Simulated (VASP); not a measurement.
# CsCl (Fm-3m) in VASP: notebook

CsCl is run at these levels: PBE, BLYP, LDA; tasks: single point.

Program: VASP 6.6.1. These are calculated values, not measurements. Logs are shortened: lines on timing, memory, paths and dates and some standing lists are left out, and cuts for length are marked.

## (1) The cell of the first run

Symmetry: Fm-3m, No. 225, cubic system. The conventional cell has a = 7.013 Å, b = 7.013 Å, c = 7.013 Å, α = 90.00°, β = 90.00°, γ = 90.00°. Cs (site symmetry m-3m) has 6 Cl at 3.51 Å within 4.6 Å. Cl (site symmetry m-3m) has 6 Cs at 3.51 Å within 4.6 Å.

## (2) Single point, PBE

INCAR reads:

```
SYSTEM = CsCl
PREC = Accurate
ENCUT = 500
EDIFF = 1E-6
ISMEAR = 0
SIGMA = 0.1
LREAL = .False.
LASPH = .True.
NELM = 120
ALGO = Normal
ISIF = 2
LWAVE = .False.
LCHARG = .False.
GGA = PE
NELECT = 17.0
NBANDS = 15
GGA_COMPAT = .False.
```

KPOINTS reads:

```
Automatic mesh
0
Gamma
  4 4 4
  0 0 0
```

POSCAR reads:

```
CsCl
1.0
    0.0000000000      3.5065508129      3.5065508129
    3.5065508129      0.0000000000      3.5065508129
    3.5065508129      3.5065508129      0.0000000000
Cs Cl
1 1
Direct
    0.0000000000      0.0000000000      0.0000000000
    0.5000000000      0.5000000000      0.5000000000
```

Potentials or basis: VASP PAW PBE potentials, release 64 (Cs_sv, Cl).

The run is started by

```sh
$ cat potpaw_PBE.64/Cs_sv/POTCAR potpaw_PBE.64/Cl/POTCAR > POTCAR
$ mpirun -np 1 vasp_std > vasp.out
```

OUTCAR:

```text
SYSTEM = CsCl
   PREC = Accurate
   ENCUT = 500
   EDIFF = 1E-6
   ISMEAR = 0
   LREAL = .False.
   LASPH = .True.
   NELM = 120
   ISIF = 2
   GGA = PE
   NELECT = 17.0

 ion  position               nearest neighbor table
   1  0.000  0.000  0.000-
   2  0.500  0.500  0.500-

  LATTYP: Found a face centered cubic cell.
 ALAT       =     7.0131016258

  Lattice vectors:

 A1 = (   0.0000000000,   3.5065508129,   3.5065508129)
 A2 = (   3.5065508129,   0.0000000000,   3.5065508129)
 A3 = (   3.5065508129,   3.5065508129,   0.0000000000)

Analysis of symmetry for initial positions (statically):
=====================================================================
 Subroutine PRICEL returns:
 Original cell was already a primitive cell.

 Routine SETGRP: Setting up the symmetry group for a
 face centered cubic supercell.

 Subroutine GETGRP returns: Found 48 space group operations
 (whereof 48 operations were pure point group operations)
 out of a pool of 48 trial point group operations.

The static configuration has the point symmetry O_h .

Analysis of symmetry for dynamics (positions and initial velocities):
=====================================================================
 Subroutine PRICEL returns:
 Original cell was already a primitive cell.

 Routine SETGRP: Setting up the symmetry group for a
 face centered cubic supercell.

 Subroutine GETGRP returns: Found 48 space group operations
 (whereof 48 operations were pure point group operations)
 out of a pool of 48 trial point group operations.

The dynamic configuration has the point symmetry O_h .

 Subroutine INISYM returns: Found 48 space group operations
 (whereof 48 operations are pure point group operations),
 and found     1 'primitive' translations

----------------------------------------------------------------------------------------

                                     Primitive cell

  volume of cell :      86.2324

  direct lattice vectors                    reciprocal lattice vectors
     0.000000000  3.506550813  3.506550813    -0.142590262  0.142590262  0.142590262
     3.506550813  0.000000000  3.506550813     0.142590262 -0.142590262  0.142590262
     3.506550813  3.506550813  0.000000000     0.142590262  0.142590262 -0.142590262

  length of vectors
     4.959011717  4.959011717  4.959011717     0.246973579  0.246973579  0.246973579

  position of ions in fractional coordinates (direct lattice)
     0.000000000  0.000000000  0.000000000
     0.500000000  0.500000000  0.500000000

  ion indices of the primitive-cell ions
[... 68 lines left out ...]
   PSTRESS=    0.0 pullay stress
   NELECT =      17.0000    total number of electrons
   NUPDOWN=      -1.0000    fix difference up-down
   EMIN   =  10.00;   EMAX   =-10.00  energy-range for DOS
   EFERMI =   0.00;   METHOD = LEGACY
   ISMEAR =     0;   SIGMA  =   0.10  broadening in eV -4-tet -1-fermi 0-gaus
   EFERMI_NEDOS =   21; number of points for ismear=-14 and -15
   IALGO  =     38    algorithm
   IMIX   =      4    mixing-type and parameters
     AMIX     =   0.40;   BMIX     =  1.00
     AMIX_MAG =   1.60;   BMIX_MAG =  1.00
  volume/ion in A,a.u.               =      43.12       290.96
  Fermi-wavevector in a.u.,A,eV,Ry     =   0.952798  1.800528 12.351705  0.907825
  Thomas-Fermi vector in A             =   2.081394
   LORBIT       =      0    0 simple, 1 ext, 2 COOP (PROOUT), +10 PAW based schemes
   GGA     = PE    functional components
   LHFCALC =     F    Hartree Fock is set to
   AEXX    =    0.0000 exact exchange contribution
   IVDW    =     0    specifies the selected vdW correction
   LEPSILON=     F    determine dielectric tensor
   LRPA    =     F    only Hartree local field effects (RPA)
 non-spin polarized calculation
 Gauss-broadening in eV      SIGMA  =   0.10
  energy-cutoff  :      500.00
  volume of cell :       86.23
 maximum number of plane-waves:      2208
   NGX = 19   NGY = 19   NGZ = 19

 number of electron      16.9999999 magnetization

 Free energy of the ion-electron system (eV)
  ---------------------------------------------------
  ext. energy  EPLUGINS =         0.00000000
  ---------------------------------------------------
  free energy    TOTEN  =        -2.72575133 eV

  energy without entropy =       -2.70594129  energy(sigma->0) =       -2.71584631

 E-fermi :   3.7994     XC(G=0):  -7.9836

 val. band max:        3.6424416496   @ k =   0.2500   0.2500   0.0000
 cond. band min:       3.8292470634   @ k =   0.5000   0.2500   0.0000
 fundamental gap:      0.1868054137
 Fermi energy:         3.7994329679

 k-point     1 :       0.0000    0.0000    0.0000
  band No.  band energies     occupation
      1     -20.7811      2.00000
      2     -13.9258      2.00000
      3      -7.4968      2.00000
      4      -7.4968      2.00000
      5      -7.4968      2.00000
      6      -2.0440      2.00000
      7      -2.0440      2.00000
      8      -2.0440      2.00000
      9       2.2747      2.00000
     10       4.7756      0.00000
     11       4.7756      0.00000
     12       4.7756      0.00000
     13       5.8872      0.00000
     14       5.8872      0.00000
[... 113 lines left out ...]
      2     -13.9468      2.00000
      3      -7.8195      2.00000
      4      -7.8195      2.00000
      5      -7.5322      2.00000
      6      -2.4415      2.00000
      7      -2.0625      2.00000
      8      -2.0625      2.00000
      9       4.3576      0.00000
     10       4.3576      0.00000
     11       5.9141      0.00000
     12       6.9961      0.00000
     13       7.9776      0.00000
     14       8.2485      0.00000
     15       9.2563      0.00000

------------------------ aborting loop because EDIFF is reached ----------------------------------------

  FORCE on cell =-STRESS in cart. coord.  units (eV):
  Direction    XX          YY          ZZ          XY          YZ          ZX
  --------------------------------------------------------------------------------------
  -------------------------------------------------------------------------------------
  Total        5.9382080      5.9382080      5.9382080      0.0000000      0.0000000      0.0000000
  in kB      110.3304998    110.3304998    110.3304998      0.0000000      0.0000000      0.0000000
  external PRESSURE =     110.3304998 kB  Pullay stress =       0.0000000 kB

 VOLUME and BASIS-vectors are now :
 -----------------------------------------------------------------------------
  energy-cutoff  :      500.00
  volume of cell :       86.23
      direct lattice vectors                 reciprocal lattice vectors
     0.000000000  3.506550813  3.506550813    -0.142590262  0.142590262  0.142590262
     3.506550813  0.000000000  3.506550813     0.142590262 -0.142590262  0.142590262
     3.506550813  3.506550813  0.000000000     0.142590262  0.142590262 -0.142590262

 POSITION                                       TOTAL-FORCE (eV/Angst)
 -----------------------------------------------------------------------------------
      0.00000      0.00000      0.00000        -0.000000      0.000000      0.000000
      3.50655      3.50655      3.50655         0.000000     -0.000000     -0.000000
 -----------------------------------------------------------------------------------
    total drift:                                0.000000      0.000000      0.000000

  FREE ENERGIE OF THE ION-ELECTRON SYSTEM (eV)
  ---------------------------------------------------
  free  energy   TOTEN  =        -2.7257513250 eV

  energy  without entropy=       -2.7059412888  energy(sigma->0) =       -2.71584631
```

OSZICAR:

```text
N       E                     dE             d eps       ncg     rms          rms(c)
DAV:   1     0.100419855167E+03    0.10042E+03   -0.64777E+03   240   0.887E+02
DAV:   2     0.519035713648E+01   -0.95229E+02   -0.87932E+02   342   0.162E+02
DAV:   3    -0.299429085639E+01   -0.81846E+01   -0.81290E+01   310   0.526E+01
DAV:   4    -0.307994524746E+01   -0.85654E-01   -0.85588E-01   275   0.644E+00
DAV:   5    -0.308094737020E+01   -0.10021E-02   -0.10021E-02   345   0.726E-01    0.639E+00
DAV:   6    -0.275788113245E+01    0.32307E+00   -0.10363E+00   282   0.477E+00    0.360E+00
DAV:   7    -0.273064596821E+01    0.27235E-01   -0.11184E-01   268   0.164E+00    0.116E+00
DAV:   8    -0.272638354251E+01    0.42624E-02   -0.67527E-03   324   0.498E-01    0.393E-01
DAV:   9    -0.272566650042E+01    0.71704E-03   -0.14319E-03   275   0.277E-01    0.920E-02
DAV:  10    -0.272574346526E+01   -0.76965E-04   -0.14193E-04   310   0.780E-02    0.174E-02
DAV:  11    -0.272575256897E+01   -0.91037E-05   -0.16064E-05   247   0.299E-02    0.419E-03
DAV:  12    -0.272575144259E+01    0.11264E-05   -0.12976E-06   232   0.673E-03    0.355E-03
DAV:  13    -0.272575132503E+01    0.11756E-06   -0.24964E-07   148   0.339E-03
   1 F= -.27257513E+01 E0= -.27158463E+01  d E =-.198100E-01
```

stdout:

```text
POSCAR found type information on POSCAR CsCl
 POSCAR found :  2 types and       2 ions
 scaLAPACK will be used
 LDA part: xc-table for (Slater+PW92), standard interpolation
 POSCAR, INCAR and KPOINTS ok, starting setup
 FFT: planning ... GRIDC
 FFT: planning ... GRID_SOFT
 FFT: planning ... GRID
 WAVECAR not read
 entering main loop
 the old and the new charge density differ
 old charge density:    16.00000 new   17.00000
    0.639E+00
```

Wall time 6.2 s (1 thread of Intel Xeon 6975P-C (Granite Rapids), shared host); peak memory 0.2 GiB.

Results:

- Free energy: -2.7258 eV

Caveat: the k points lie up to 0.39 Å⁻¹ apart; the cell carries a net charge on a neutralising background, which shifts energy and pressure; the cell is charged against a uniform background, so pressure and absolute levels hang on convention; spin-orbit coupling is left out, which moves the levels of the heavy elements; an odd number of electrons without spin polarisation forces a metal; a magnetic or distorted state may lie lower.

## (3) Single point, BLYP

INCAR reads:

```
PREC = Accurate
ENCUT = 500
EDIFF = 1E-6
ISMEAR = 0
SIGMA = 0.1
LREAL = False
LASPH = True
NELM = 120
ALGO = Normal
ISIF = 2
LWAVE = False
LCHARG = False
GGA = B5
ALDAX = 1.0
AGGAX = 1.0
AGGAC = 1.0
ALDAC = 0.0
NBANDS = 15
GGA_COMPAT = False
```

KPOINTS reads:

```
regular mesh
0
Gamma
  4 4 4
```

POSCAR is that of step 2.

Potentials or basis: VASP PAW PBE potentials, release 64 (Cs_sv, Cl).

The run is started by

```sh
$ cat potpaw_PBE.64/Cs_sv/POTCAR potpaw_PBE.64/Cl/POTCAR > POTCAR
$ mpirun -np 1 vasp_std > vasp.out
```

Wall time 12 s (1 thread of Intel Xeon 6975P-C (Granite Rapids), shared host); peak memory 0.2 GiB.

It converged, with:

| Property | Result |
| --- | --- |
| Free energy | -6.2220 eV |
| Pressure | 1.2 GPa |
| Band gap on the k mesh | 4.90 eV, indirect (least direct gap 4.92 eV) |

Levels at points of the mesh, in eV from the valence-band top:
| k point | band 6 | band 7 | band 8 | band 9 | band 10 | band 11 |
| --- | --- | --- | --- | --- | --- | --- |
| (0.00, 0.00, 0.00) | -0.02 | -0.02 | -0.02 | 4.90 | 6.98 | 6.98 |
| (0.50, 0.00, 0.00) | -0.64 | -0.36 | -0.36 | 6.93 | 7.83 | 8.66 |
| (0.50, 0.50, 0.00) | -0.01 | 0.00 | 0.00 | 5.50 | 7.30 | 8.92 |

Caveat: the PAW data sets were made with another functional, which shifts forces and pressure a little; spin-orbit coupling is left out, which moves the levels of the heavy elements.

## (4) Single point, LDA

INCAR reads:

```
PREC = Accurate ; ENCUT = 500
EDIFF = 1E-6 ; ISMEAR = 0
SIGMA = 0.1 ; LREAL = False
LASPH = True ; NELM = 120
ALGO = Normal ; ISIF = 2
LWAVE = False ; LCHARG = False
GGA = CA ; NBANDS = 15
GGA_COMPAT = False
```

KPOINTS is that of step 3.

POSCAR is that of step 3.

Potentials or basis: VASP PAW LDA potentials, release 64 (Cs_sv, Cl).

The run is started by

```sh
$ cat potpaw_LDA.64/Cs_sv/POTCAR potpaw_LDA.64/Cl/POTCAR > POTCAR
$ mpirun -np 1 vasp_std > vasp.out
```

Wall time 4.8 s (1 thread of Intel Xeon 6975P-C (Granite Rapids), shared host); peak memory 0.17 GiB.

Results (log left out):

```
Free energy            : -7.1993 eV
Pressure               : -1.7 GPa
Band gap on the k mesh : 4.48 eV, indirect (least direct gap 4.50 eV)
```

Levels at points of the mesh, in eV from the valence-band top:
| k point | band 6 | band 7 | band 8 | band 9 | band 10 | band 11 |
| --- | --- | --- | --- | --- | --- | --- |
| (0.00, 0.00, 0.00) | -0.02 | -0.02 | -0.02 | 4.48 | 6.79 | 6.79 |
| (0.50, 0.00, 0.00) | -0.70 | -0.38 | -0.38 | 6.64 | 7.39 | 8.52 |
| (0.50, 0.50, 0.00) | -0.02 | 0.00 | 0.00 | 5.20 | 7.05 | 8.75 |

Caveat: spin-orbit coupling is left out, which moves the levels of the heavy elements. A hybrid or GW would open this gap; LDA tends to underestimate it.
